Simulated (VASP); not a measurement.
# Zn (P6_3/mmc) in VASP: single point with PBE

Aim: the single point of Zn with PBE.

All numbers are computed with VASP 6.6.1; they aren't measurements. Logs are shortened: lines on timing, memory, paths and dates and some standing lists are left out, and cuts for length are marked.

## (1) The cell of the first run

Symmetry: P6_3/mmc, No. 194, hexagonal system. The conventional cell has a = 2.670 Å, b = 2.670 Å, c = 4.966 Å, α = 90.00°, β = 90.00°, γ = 120.00°. Within 3.5 Å of Zn (site symmetry -6m2) lie 12 Zn at 2.67 to 2.92 Å.

## (2) Single point, PBE

The input, INCAR:

```
SYSTEM = Zn
ALGO = Normal
EDIFF = 1E-6
ENCUT = 500
GGA = PE
GGA_COMPAT = .FALSE.
ISIF = 2
ISMEAR = -1
LASPH = .TRUE.
LCHARG = .FALSE.
LREAL = .FALSE.
LWAVE = .FALSE.
NBANDS = 19
NELM = 120
PREC = Accurate
SIGMA = 0.1
```

The input, KPOINTS:

```
k-points
0
G
  14 14 7
  0 0 0
```

The input, POSCAR:

```
Zn
1.0
    2.6700000000      0.0000000000      0.0000000000
   -1.3350000000      2.3122878300      0.0000000000
    0.0000000000      0.0000000000      4.9660000000
Zn
2
Direct
    0.3333333333      0.6666666667      0.2500000000
    0.6666666667      0.3333333333      0.7500000000
```

Potentials or basis: VASP PAW PBE potentials, release 64 (Zn).

Command:

```bash
cat potpaw_PBE.64/Zn/POTCAR > POTCAR
mpirun -np 1 vasp_std > vasp.out
```

OUTCAR:

```text
SYSTEM = Zn
   EDIFF = 1E-6
   ENCUT = 500
   GGA = PE
   ISIF = 2
   ISMEAR = -1
   LASPH = .TRUE.
   LREAL = .FALSE.
   NELM = 120
   PREC = Accurate

 ion  position               nearest neighbor table
   1  0.333  0.667  0.250-   2 2.92   2 2.92   2 2.92   2 2.92   2 2.92   2 2.92
   2  0.667  0.333  0.750-   1 2.92   1 2.92   1 2.92   1 2.92   1 2.92   1 2.92

  LATTYP: Found a hexagonal cell.
 ALAT       =     2.6700000000
 C/A-ratio  =     1.8599250936

  Lattice vectors:

 A1 = (   2.6700000000,   0.0000000000,   0.0000000000)
 A2 = (  -1.3350000000,   2.3122878300,   0.0000000000)
 A3 = (   0.0000000000,   0.0000000000,   4.9660000000)

Analysis of symmetry for initial positions (statically):
=====================================================================
 Subroutine PRICEL returns:
 Original cell was already a primitive cell.

 Routine SETGRP: Setting up the symmetry group for a
 hexagonal supercell.

 Subroutine GETGRP returns: Found 24 space group operations
 (whereof 12 operations were pure point group operations)
 out of a pool of 24 trial point group operations.

The static configuration has the point symmetry D_3d.
 The point group associated with its full space group is D_6h.

Analysis of symmetry for dynamics (positions and initial velocities):
=====================================================================
 Subroutine PRICEL returns:
 Original cell was already a primitive cell.

 Routine SETGRP: Setting up the symmetry group for a
 hexagonal supercell.

 Subroutine GETGRP returns: Found 24 space group operations
 (whereof 12 operations were pure point group operations)
 out of a pool of 24 trial point group operations.

The dynamic configuration has the point symmetry D_3d.
 The point group associated with its full space group is D_6h.

 Subroutine INISYM returns: Found 24 space group operations
 (whereof 12 operations are pure point group operations),
 and found     1 'primitive' translations

----------------------------------------------------------------------------------------

                                     Primitive cell

  volume of cell :      30.6591

  direct lattice vectors                    reciprocal lattice vectors
     2.670000000  0.000000000  0.000000000     0.374531835  0.216236056  0.000000000
    -1.335000000  2.312287830  0.000000000     0.000000000  0.432472111  0.000000000
     0.000000000  0.000000000  4.966000000     0.000000000  0.000000000  0.201369311

  length of vectors
     2.670000000  2.670000002  4.966000000     0.432472112  0.432472111  0.201369311

  position of ions in fractional coordinates (direct lattice)
     0.333333333  0.666666667  0.250000000
     0.666666667  0.333333333  0.750000000

  ion indices of the primitive-cell ions
   primitive index   ion index
                 1           1
                 2           2

----------------------------------------------------------------------------------------

 KPOINTS: k-points

Automatic generation of k-mesh.
 Grid dimensions read from file:
 generate k-points for:   14   14    7

 Generating k-lattice:

  Cartesian coordinates                     Fractional coordinates (reciprocal lattice)
     0.026752274  0.015445433  0.000000000     0.071428571  0.000000000  0.000000000
     0.000000000  0.030890865  0.000000000     0.000000000  0.071428571  0.000000000
     0.000000000  0.000000000  0.028767044     0.000000000  0.000000000  0.142857143

  Length of vectors
     0.030890865  0.030890865  0.028767044

  Shift w.r.t. Gamma in fractional coordinates (k-lattice)
     0.000000000  0.000000000  0.000000000

 Subroutine IBZKPT returns following result:
 ===========================================

 Found     96 irreducible k-points:

 Following reciprocal coordinates:
            Coordinates               Weight
  0.000000  0.000000  0.000000      1.000000
  0.071429  0.000000  0.000000      6.000000
  0.142857  0.000000  0.000000      6.000000
  0.214286  0.000000  0.000000      6.000000
  0.285714  0.000000  0.000000      6.000000
  0.357143  0.000000  0.000000      6.000000
[... 16 lines left out ...]
  0.285714  0.285714  0.000000      6.000000
  0.357143  0.285714  0.000000      6.000000
 [... further k-points ...]
   k-points           NKPTS =     96   k-points in BZ     NKDIM =     96   number of bands    NBANDS=     19
   number of dos      NEDOS =    301   number of ions     NIONS =      2
   total plane-waves  NPLWV =  14400
   dimension x,y,z NGX =    20 NGY =   20 NGZ =   36
   dimension x,y,z NGXF=    40 NGYF=   40 NGZF=   72
   ions per type =               2
   NGX,Y,Z   is equivalent  to a cutoff of  12.45, 12.45, 12.05 a.u.
   NGXF,Y,Z  is equivalent  to a cutoff of  24.91, 24.91, 24.10 a.u.
 SYSTEM =  Zn
   PREC   = accura    normal or accurate (medium, high low for compatibility)
   ISTART =      0    job   : 0-new  1-cont  2-samecut
   ICHARG =      2    charge: 1-file 2-atom 10-const
   ISPIN  =      1    spin polarized calculation?
   LNONCOLLINEAR =      F non collinear calculations
   LSORBIT =      F    spin-orbit coupling
   LASPH  =      T    aspherical Exc in radial PAW
   ENCUT  =  500.0 eV  36.75 Ry    6.06 a.u.   4.87  4.87  9.05*2*pi/ulx,y,z
   NELM   =    120;   NELMIN=  2; NELMDL= -5     # of ELM steps
   EDIFF  = 0.1E-05   stopping-criterion for ELM
   LREAL  =      F    real-space projection
   EDIFFG = 0.1E-04   stopping-criterion for IOM
   NSW    =      0    number of steps for IOM
   IBRION =     -1    ionic relax: 0-MD 1-quasi-New 2-CG
   NFREE  =      0    steps in history (QN), initial steepest desc. (CG)
   ISIF   =      2    stress and relaxation
   ISYM   =      2    0-nonsym 1-usesym 2-fastsym
   POTIM  = 0.5000    time-step for ionic-motion
   TEBEG  =    0.0;   TEEND  =   0.0 temperature during run
   PSTRESS=    0.0 pullay stress
   NELECT =      24.0000    total number of electrons
   NUPDOWN=      -1.0000    fix difference up-down
   EMIN   =  10.00;   EMAX   =-10.00  energy-range for DOS
   EFERMI =   0.00;   METHOD = LEGACY
   ISMEAR =    -1;   SIGMA  =   0.10  broadening in eV -4-tet -1-fermi 0-gaus
   EFERMI_NEDOS =   21; number of points for ismear=-14 and -15
   IALGO  =     38    algorithm
   IMIX   =      4    mixing-type and parameters
     AMIX     =   0.40;   BMIX     =  1.00
     AMIX_MAG =   1.60;   BMIX_MAG =  1.00
  volume/ion in A,a.u.               =      15.33       103.45
  Fermi-wavevector in a.u.,A,eV,Ry     =   1.508778  2.851177 30.972445  2.276410
  Thomas-Fermi vector in A             =   2.619187
   LORBIT       =      0    0 simple, 1 ext, 2 COOP (PROOUT), +10 PAW based schemes
   GGA     = PE    functional components
   LHFCALC =     F    Hartree Fock is set to
   AEXX    =    0.0000 exact exchange contribution
   IVDW    =     0    specifies the selected vdW correction
   LEPSILON=     F    determine dielectric tensor
   LRPA    =     F    only Hartree local field effects (RPA)
 non-spin polarized calculation
  energy-cutoff  :      500.00
  volume of cell :       30.66
 maximum number of plane-waves:       796
 NGX is ok and might be reduce to    20

 number of electron      23.9999970 magnetization

 Free energy of the ion-electron system (eV)
  ---------------------------------------------------
  ext. energy  EPLUGINS =         0.00000000
  ---------------------------------------------------
  free energy    TOTEN  =        -2.21421736 eV

  energy without entropy =       -2.19635047  energy(sigma->0) =       -2.20528392

 E-fermi :   3.0462     XC(G=0): -11.5107

 val. band max:        3.0117204164   @ k =   0.2143   0.2143   0.0000
 cond. band min:       3.0935589699   @ k =   0.2857   0.1429   0.0000
 fundamental gap:      0.0818385536
 Fermi energy:         3.0462226066

 k-point     1 :       0.0000    0.0000    0.0000
  band No.  band energies     occupation
      1      -7.2835      2.00000
      2      -5.5200      2.00000
      3      -4.8369      2.00000
      4      -4.6080      2.00000
      5      -4.6080      2.00000
      6      -4.5594      2.00000
[... 11 lines left out ...]
     18      22.0595      0.00000
     19      22.0600      0.00000

 k-point     2 :       0.0714    0.0000    0.0000
  band No.  band energies     occupation
      1      -7.1328      2.00000
      2      -5.4554      2.00000
      3      -4.8218      2.00000
      4      -4.6224      2.00000
      5      -4.5751      2.00000
      6      -4.5730      2.00000
[... 11 lines left out ...]
     18      21.0403      0.00000
     19      23.1590      0.00000

 k-point     3 :       0.1429    0.0000    0.0000
  band No.  band energies     occupation
      1      -6.6913      2.00000
      2      -5.2923      2.00000
      3      -4.7946      2.00000
      4      -4.6521      2.00000
      5      -4.5885      2.00000
      6      -4.4735      2.00000
[... 11 lines left out ...]
     18      19.8156      0.00000
     19      21.2488      0.00000

 k-point     4 :       0.2143    0.0000    0.0000
  band No.  band energies     occupation
      1      -6.0180      2.00000
      2      -5.1452      2.00000
      3      -4.7573      2.00000
      4      -4.6763      2.00000
      5      -4.6172      2.00000
      6      -4.4808      2.00000
[... 11 lines left out ...]
     18      18.7642      0.00000
     19      18.9647      0.00000

 k-point     5 :       0.2857    0.0000    0.0000
  band No.  band energies     occupation
      1      -5.4107      2.00000
      2      -5.1437      2.00000
      3      -4.8193      2.00000
      4      -4.6661      2.00000
      5      -4.5325      2.00000
      6      -4.4569      2.00000
[... 11 lines left out ...]
     18      18.1138      0.00000
     19      19.5410      0.00000

 k-point     6 :       0.3571    0.0000    0.0000
  band No.  band energies     occupation
      1      -5.2765      2.00000
      2      -5.1948      2.00000
      3      -4.9695      2.00000
      4      -4.5587      2.00000
      5      -4.5414      2.00000
      6      -4.4251      2.00000
[... 11 lines left out ...]
     18      17.6497      0.00000
     19      19.1859      0.00000

 k-point     7 :       0.4286    0.0000    0.0000
  band No.  band energies     occupation
      1      -5.3122      2.00000
      2      -5.2296      2.00000
      3      -5.0597      2.00000
      4      -4.5991      2.00000
      5      -4.4813      2.00000
      6      -4.4538      2.00000
[... 11 lines left out ...]
     18      17.3734      0.00000
     19      18.6014      0.00000

 k-point     8 :       0.5000    0.0000    0.0000
  band No.  band energies     occupation
      1      -5.3322      2.00000
      2      -5.2443      2.00000
      3      -5.0896      2.00000
      4      -4.6196      2.00000
      5      -4.4639      2.00000
      6      -4.4537      2.00000
[... 256 lines left out ...]
 k-point    20 :       0.2143    0.2143    0.0000
  band No.  band energies     occupation
      1      -4.9419      2.00000
      2      -4.9194      2.00000
      3      -4.8845      2.00000
      4      -4.6798      2.00000
      5      -4.6105      2.00000
      6      -4.5927      2.00000
[... 11 lines left out ...]
     18      13.8933      0.00000
     19      15.2571      0.00000

 k-point    21 :       0.2857    0.2143    0.0000
  band No.  band energies     occupation
      1      -4.9767      2.00000
      2      -4.9703      2.00000
      3      -4.8876      2.00000
      4      -4.6341      2.00000
      5      -4.5434      2.00000
      6      -4.4878      2.00000
[... 11 lines left out ...]
     18      12.7783      0.00000
     19      14.3204      0.00000

 k-point    22 :       0.3571    0.2143    0.0000
  band No.  band energies     occupation
      1      -5.0117      2.00000
      2      -4.9939      2.00000
      3      -4.9014      2.00000
      4      -4.6169      2.00000
      5      -4.5594      2.00000
      6      -4.4655      2.00000
[... 11 lines left out ...]
     18      12.4663      0.00000
     19      13.9867      0.00000

 k-point    23 :       0.2857    0.2857    0.0000
  band No.  band energies     occupation
      1      -4.9655      2.00000
      2      -4.8757      2.00000
      3      -4.8182      2.00000
      4      -4.6428      2.00000
      5      -4.5773      2.00000
      6      -4.5549      2.00000
[... 11 lines left out ...]
     18      10.8681      0.00000
     19      12.6545      0.00000

 k-point    24 :       0.3571    0.2857    0.0000
  band No.  band energies     occupation
      1      -4.9596      2.00000
      2      -4.8422      2.00000
      3      -4.7819      2.00000
      4      -4.6205      2.00000
      5      -4.6155      2.00000
      6      -4.6081      2.00000
[... 11 lines left out ...]
     18      10.2172      0.00000
     19      12.2029      0.00000

 [... further k-points ...]
[... 5 lines left out ...]
  --------------------------------------------------------------------------------------
  -------------------------------------------------------------------------------------
  Total       -0.0592987     -0.0592987     -0.1467738     -0.0000000      0.0000000      0.0000000
  in kB       -3.0988143     -3.0988144     -7.6700703     -0.0000000      0.0000000      0.0000000
  external PRESSURE =      -4.6225663 kB  Pullay stress =       0.0000000 kB

 VOLUME and BASIS-vectors are now :
 -----------------------------------------------------------------------------
  energy-cutoff  :      500.00
  volume of cell :       30.66
      direct lattice vectors                 reciprocal lattice vectors
     2.670000000  0.000000000  0.000000000     0.374531835  0.216236056  0.000000000
    -1.335000000  2.312287830  0.000000000     0.000000000  0.432472111  0.000000000
     0.000000000  0.000000000  4.966000000     0.000000000  0.000000000  0.201369311

 POSITION                                       TOTAL-FORCE (eV/Angst)
 -----------------------------------------------------------------------------------
     -0.00000      1.54153      1.24150         0.000000     -0.000000      0.000000
      1.33500      0.77076      3.72450        -0.000000      0.000000      0.000000
 -----------------------------------------------------------------------------------
    total drift:                                0.000000     -0.000000      0.000000

  FREE ENERGIE OF THE ION-ELECTRON SYSTEM (eV)
  ---------------------------------------------------
  free  energy   TOTEN  =        -2.2142173622 eV

  energy  without entropy=       -2.1963504687  energy(sigma->0) =       -2.20528392
```

Wall time 30 s (1 thread of Intel Xeon (Emerald Rapids), shared host); peak memory 0.16 GiB.

Results:

| Property | Result |
| --- | --- |
| Free energy | -2.2142 eV |
| Pressure | -0.5 GPa |
| Band gap on the k mesh | zero (bands 12 and 13 overlap by 4.48 eV) |

The gap in the log of VASP goes by the Fermi energy; the results here count the filled bands.